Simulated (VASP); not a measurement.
Runs of VASP 6.6.1 on AlAs. The structure is that of space group F-43m (No. 216), or close to it. The cells are those of the table. 

```tsv
task	level	cell	smearing	gap on the mesh (eV)	pressure (GPa)
relaxation of cell and atoms	RPBE+D3(BJ)	relaxed from a = 4.003 Å, angles 60.0°, 2 atoms	fermi-dirac 0.05 eV	1.34	0.0
single point	PBE	a = 4.003 Å, angles 60.0°, 2 atoms	gaussian 0.021 eV	1.43	2.8
single point	revPBE+D4	a = 3.976 Å, angles 60.0°, 2 atoms	fermi-dirac 0.1 eV	(b)	0.9
single point	PBE+D3(BJ)	a = 3.921 Å, angles 60.0°, 2 atoms	fermi-dirac 0.05 eV	1.32	5.6
single point	PBEsol	a = 4.029 Å, angles 60.0°, 2 atoms	fermi-dirac 0.05 eV	1.35	(a)
```

Alike in all rows: potentials or basis VASP PAW PBE potentials, release 64 (As, Al); no spin polarisation; k mesh 8 × 8 × 8; cutoff (eV) 500.

Problem. Fill in the values left out.

Solution. (a) -0.6; (b) 1.45.

Caveats: the PAW data sets were made with another functional, which shifts forces and pressure a little (some runs).

A k mesh can miss the band edges, and the runs leave out spin-orbit coupling on As.

Wall time of the runs with 2 atoms in the input: PBEsol single point, 15 s; PBE single point, 20 s; PBE+D3(BJ) single point, 20 s; revPBE+D4 single point, 24 s; RPBE+D3(BJ) cell relaxation, 53 s. They ran on one MPI rank of various AMD EPYC and Intel Xeon processors. This isn't a like-for-like benchmark. The hosts were shared, so the times are rough.
